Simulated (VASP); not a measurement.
# ZrS2 in VASP: single point with PBE+D3(BJ)

Aim: the single point of ZrS2 with PBE+D3(BJ).

Everything below comes from runs of VASP 6.6.1. Logs are shortened: lines on timing, memory, paths and dates and some standing lists are left out, and cuts for length are marked.

## 1. The cell of the first run

The cell holds a slab with vacuum, 3 atoms: a = 3.678 Å, b = 3.678 Å, c = 23.720 Å, α = 90.00°, β = 90.00°, γ = 120.00°.

## 2. Single point, PBE+D3(BJ)

The input, INCAR:

```
  ALGO = Normal
  DIPOL = 0.5 0.5 0.383
  EDIFF = 1E-6
  ENCUT = 400
  GGA = PE
  GGA_COMPAT = False
  IDIPOL = 3
  ISIF = 2
  ISMEAR = 0
  IVDW = 12
  LASPH = True
  LCHARG = True
  LDIPOL = True
  LELF = True
  LREAL = False
  LVACPOTAV = True
  LVHAR = True
  LWAVE = False
  NBANDS = 19
  NELM = 120
  NELMDL = -8
  PREC = Accurate
  SIGMA = 0.04
```

The input, KPOINTS:

```
k-points
0
Gamma
  12 12 1
```

The input, POSCAR:

```
ZrS2
1.0
    3.6776840004      0.0000000000      0.0000000000
   -1.8388420002      3.1849677715      0.0000000000
    0.0000000000      0.0000000000     23.7200000000
S Zr
2 1
Direct
    0.3333333333      0.6666666667      0.3218313133
    0.6666666667      0.3333333333      0.4435105691
    0.0000000000      0.0000000000      0.3827224362
```

Potentials or basis: VASP PAW PBE potentials, release 64 (S, Zr_sv).

The run is started by

```
> cat potpaw_PBE.64/S/POTCAR potpaw_PBE.64/Zr_sv/POTCAR > POTCAR
> mpirun -np 1 vasp_std > vasp.out
```

OUTCAR:

```text
EDIFF = 1E-6
   ENCUT = 400
   GGA = PE
   ISIF = 2
   ISMEAR = 0
   IVDW = 12
   LASPH = True
   LREAL = False
   NELM = 120
   NELMDL = -8
   PREC = Accurate
 IVDW          = 12

 ion  position               nearest neighbor table
   1  0.333  0.667  0.322-   3 2.57   3 2.57   3 2.57
   2  0.667  0.333  0.444-   3 2.57   3 2.57   3 2.57
   3  0.000  0.000  0.383-   2 2.57   2 2.57   2 2.57   1 2.57   1 2.57   1 2.57

  LATTYP: Found a hexagonal cell.
 ALAT       =     3.6776840004
 C/A-ratio  =     6.4497112850

  Lattice vectors:

 A1 = (   3.6776840004,   0.0000000000,   0.0000000000)
 A2 = (  -1.8388420002,   3.1849677715,   0.0000000000)
 A3 = (   0.0000000000,   0.0000000000,  23.7200000000)

Analysis of symmetry for initial positions (statically):
=====================================================================
 Subroutine PRICEL returns:
 Original cell was already a primitive cell.

 Routine SETGRP: Setting up the symmetry group for a
 hexagonal supercell.

 Subroutine GETGRP returns: Found  6 space group operations
 (whereof  6 operations were pure point group operations)
 out of a pool of 24 trial point group operations.

The static configuration has the point symmetry C_3v.

Analysis of symmetry for dynamics (positions and initial velocities):
=====================================================================
 Subroutine PRICEL returns:
 Original cell was already a primitive cell.

 Routine SETGRP: Setting up the symmetry group for a
 hexagonal supercell.

 Subroutine GETGRP returns: Found  6 space group operations
 (whereof  6 operations were pure point group operations)
 out of a pool of 24 trial point group operations.

The dynamic configuration has the point symmetry C_3v.

 Subroutine INISYM returns: Found  6 space group operations
 (whereof  6 operations are pure point group operations),
 and found     1 'primitive' translations

----------------------------------------------------------------------------------------

                                     Primitive cell

  volume of cell :     277.8396

  direct lattice vectors                    reciprocal lattice vectors
     3.677684000  0.000000000  0.000000000     0.271910257  0.156987460  0.000000000
    -1.838842000  3.184967772  0.000000000     0.000000000  0.313974920  0.000000000
     0.000000000  0.000000000 23.720000000     0.000000000  0.000000000  0.042158516

  length of vectors
     3.677684000  3.677684000 23.720000000     0.313974920  0.313974920  0.042158516

  position of ions in fractional coordinates (direct lattice)
     0.333333333  0.666666667  0.321831313
     0.666666667  0.333333333  0.443510569
     0.000000000  0.000000000  0.382722436

  ion indices of the primitive-cell ions
   primitive index   ion index
                 1           1
                 2           2
                 3           3

----------------------------------------------------------------------------------------

 KPOINTS: k-points

Automatic generation of k-mesh.
 Grid dimensions read from file:
 generate k-points for:   12   12    1

 Generating k-lattice:

  Cartesian coordinates                     Fractional coordinates (reciprocal lattice)
     0.022659188  0.013082288  0.000000000     0.083333333 -0.000000000  0.000000000
     0.000000000  0.026164577  0.000000000     0.000000000  0.083333333  0.000000000
     0.000000000  0.000000000  0.042158516     0.000000000  0.000000000  1.000000000

  Length of vectors
     0.026164577  0.026164577  0.042158516

  Shift w.r.t. Gamma in fractional coordinates (k-lattice)
     0.000000000  0.000000000  0.000000000

 Subroutine IBZKPT returns following result:
 ===========================================

 Found     19 irreducible k-points:

 Following reciprocal coordinates:
            Coordinates               Weight
  0.000000  0.000000  0.000000      1.000000
  0.083333  0.000000  0.000000      6.000000
  0.166667  0.000000  0.000000      6.000000
  0.250000  0.000000  0.000000      6.000000
  0.333333  0.000000  0.000000      6.000000
  0.416667 -0.000000  0.000000      6.000000
[... 11 lines left out ...]
  0.333333  0.250000  0.000000     12.000000
  0.333333  0.333333  0.000000      2.000000
   k-points           NKPTS =     19   k-points in BZ     NKDIM =     19   number of bands    NBANDS=     19
   number of dos      NEDOS =    301   number of ions     NIONS =      3
   total plane-waves  NPLWV =  92160
   dimension x,y,z NGX =    24 NGY =   24 NGZ =  160
   dimension x,y,z NGXF=    48 NGYF=   48 NGZF=  320
   ions per type =               2   1
   NGX,Y,Z   is equivalent  to a cutoff of  10.85, 10.85, 11.21 a.u.
   NGXF,Y,Z  is equivalent  to a cutoff of  21.70, 21.70, 22.43 a.u.
 SYSTEM =  unknown system
   PREC   = accura    normal or accurate (medium, high low for compatibility)
   ISTART =      0    job   : 0-new  1-cont  2-samecut
   ICHARG =      2    charge: 1-file 2-atom 10-const
   ISPIN  =      1    spin polarized calculation?
   LNONCOLLINEAR =      F non collinear calculations
   LSORBIT =      F    spin-orbit coupling
   LASPH  =      T    aspherical Exc in radial PAW
   ENCUT  =  400.0 eV  29.40 Ry    5.42 a.u.   6.00  6.00 38.68*2*pi/ulx,y,z
   NELM   =    120;   NELMIN=  2; NELMDL= -8     # of ELM steps
   EDIFF  = 0.1E-05   stopping-criterion for ELM
   LREAL  =      F    real-space projection
   EDIFFG = 0.1E-04   stopping-criterion for IOM
   NSW    =      0    number of steps for IOM
   IBRION =     -1    ionic relax: 0-MD 1-quasi-New 2-CG
   NFREE  =      0    steps in history (QN), initial steepest desc. (CG)
   ISIF   =      2    stress and relaxation
   ISYM   =      2    0-nonsym 1-usesym 2-fastsym
   POTIM  = 0.5000    time-step for ionic-motion
   TEBEG  =    0.0;   TEEND  =   0.0 temperature during run
   PSTRESS=    0.0 pullay stress
   NELECT =      24.0000    total number of electrons
   NUPDOWN=      -1.0000    fix difference up-down
   EMIN   =  10.00;   EMAX   =-10.00  energy-range for DOS
   EFERMI =   0.00;   METHOD = LEGACY
   ISMEAR =     0;   SIGMA  =   0.04  broadening in eV -4-tet -1-fermi 0-gaus
   EFERMI_NEDOS =   21; number of points for ismear=-14 and -15
   IALGO  =     38    algorithm
   IMIX   =      4    mixing-type and parameters
     AMIX     =   0.40;   BMIX     =  1.00
     AMIX_MAG =   1.60;   BMIX_MAG =  1.00
  volume/ion in A,a.u.               =      92.61       624.98
  Fermi-wavevector in a.u.,A,eV,Ry     =   0.723681  1.367559  7.125565  0.523714
  Thomas-Fermi vector in A             =   1.813959
   LORBIT       =      0    0 simple, 1 ext, 2 COOP (PROOUT), +10 PAW based schemes
   GGA     = PE    functional components
   LHFCALC =     F    Hartree Fock is set to
   AEXX    =    0.0000 exact exchange contribution
   IVDW    =    12    specifies the selected vdW correction
   LEPSILON=     F    determine dielectric tensor
   LRPA    =     F    only Hartree local field effects (RPA)
 non-spin polarized calculation
 Gauss-broadening in eV      SIGMA  =   0.04
  energy-cutoff  :      400.00
  volume of cell :      277.84
 maximum number of plane-waves:      5118
 NGX is ok and might be reduce to    24
   NGX = 11   NGY = 11   NGZ = 77

 number of electron      24.0000004 magnetization

 dipolmoment           0.000000      0.000000     -0.000502 electrons x Angstroem

 Free energy of the ion-electron system (eV)
  ---------------------------------------------------
  ext. energy  EPLUGINS =         0.00000000
  ---------------------------------------------------
  free energy    TOTEN  =       -21.43233718 eV

  energy without entropy =      -21.43233718  energy(sigma->0) =      -21.43233718

 E-fermi :  -3.4471     XC(G=0):  -2.7708

 val. band max:       -3.7651392921   @ k =   0.0000   0.0000   0.0000
 cond. band min:      -2.5645752802   @ k =   0.5000   0.0000   0.0000
 fundamental gap:      1.2005640120
 Fermi energy:        -3.4471274681

 k-point     1 :       0.0000    0.0000    0.0000
  band No.  band energies     occupation
      1     -52.6283      2.00000
      2     -30.6894      2.00000
      3     -30.5367      2.00000
      4     -30.5367      2.00000
      5     -16.1307      2.00000
      6     -14.9736      2.00000
[... 11 lines left out ...]
     18       1.7910      0.00000
     19       2.2948      0.00000

 k-point     2 :       0.0833    0.0000    0.0000
  band No.  band energies     occupation
      1     -52.6271      2.00000
      2     -30.6857      2.00000
      3     -30.5542      2.00000
      4     -30.5405      2.00000
      5     -16.0605      2.00000
      6     -14.9851      2.00000
[... 11 lines left out ...]
     18       1.9940      0.00000
     19       2.4416      0.00000

 k-point     3 :       0.1667    0.0000    0.0000
  band No.  band energies     occupation
      1     -52.6238      2.00000
      2     -30.6756      2.00000
      3     -30.6016      2.00000
      4     -30.5507      2.00000
      5     -15.8656      2.00000
      6     -15.0149      2.00000
[... 11 lines left out ...]
     18       2.4733      0.00000
     19       2.8071      0.00000

 k-point     4 :       0.2500    0.0000    0.0000
  band No.  band energies     occupation
      1     -52.6192      2.00000
      2     -30.6693      2.00000
      3     -30.6578      2.00000
      4     -30.5646      2.00000
      5     -15.5969      2.00000
      6     -15.0436      2.00000
[... 297 lines left out ...]
     18       4.2900      0.00000
     19       4.4267      0.00000

 k-point    18 :       0.3333    0.2500    0.0000
  band No.  band energies     occupation
      1     -52.6084      2.00000
      2     -30.7435      2.00000
      3     -30.6692      2.00000
      4     -30.6280      2.00000
      5     -15.0706      2.00000
      6     -14.9244      2.00000
[... 11 lines left out ...]
     18       4.4453      0.00000
     19       4.7557      0.00000

 k-point    19 :       0.3333    0.3333    0.0000
  band No.  band energies     occupation
      1     -52.6078      2.00000
      2     -30.7117      2.00000
      3     -30.7114      2.00000
      4     -30.6264      2.00000
      5     -14.9829      2.00000
      6     -14.9745      2.00000
[... 11 lines left out ...]
     18       4.9104      0.00000
     19       5.3143      0.00000

------------------------ aborting loop because EDIFF is reached ----------------------------------------

 vacuum level on the upper side and lower side of the slab       (xc-potential included)        -0.131        -0.124

 Edisp (eV)   -0.72668

 E8    (eV) :    -0.3297

  FORCE on cell =-STRESS in cart. coord.  units (eV):
  Direction    XX          YY          ZZ          XY          YZ          ZX
  --------------------------------------------------------------------------------------
  -------------------------------------------------------------------------------------
  Total      -0.52787    -0.52787     0.04489     0.00000     0.00000     0.00000
  in kB      -3.04397    -3.04397     0.25888     0.00000     0.00000     0.00000
  external pressure =       -1.94 kB  Pullay stress =        0.00 kB

 VOLUME and BASIS-vectors are now :
 -----------------------------------------------------------------------------
  energy-cutoff  :      400.00
  volume of cell :      277.84
      direct lattice vectors                 reciprocal lattice vectors
     3.677684000  0.000000000  0.000000000     0.271910257  0.156987460  0.000000000
    -1.838842000  3.184967772  0.000000000     0.000000000  0.313974920  0.000000000
     0.000000000  0.000000000 23.720000000     0.000000000  0.000000000  0.042158516

 POSITION                                       TOTAL-FORCE (eV/Angst)
 -----------------------------------------------------------------------------------
     -0.00000      2.12331      7.63384         0.000000     -0.000000     -0.021638
      1.83884      1.06166     10.52007        -0.000000     -0.000000      0.040752
      0.00000      0.00000      9.07818        -0.000000      0.000000     -0.019114
 -----------------------------------------------------------------------------------
    total drift:                               -0.000000     -0.000000      0.000010

  FREE ENERGIE OF THE ION-ELECTRON SYSTEM (eV)
  ---------------------------------------------------
  free  energy   TOTEN  =       -22.1590207112 eV

  energy  without entropy=      -22.1590207112  energy(sigma->0) =      -22.15902071

 vacuum level on the upper side and lower side of the slab         2.678         2.685
```

It took 74 s on 1 thread of Intel Xeon 8481C, shared host; peak memory 0.32 GiB.

What came out:

```yaml
Free_energy: -22.1590 eV
Largest_force: 0.041 eV/Å
Band_gap_on_the_k_mesh: 1.20 eV (least direct gap 1.70 eV)
Dispersion_energy_per_atom: -0.242 eV
Ionisation_potential_of_the_upper_face: 6.44 eV
```

Forces in eV/Å, atoms in the order of the input:
```
S    0.000  0.000 -0.022
S    0.000  0.000  0.041
Zr   0.000  0.000 -0.019
```
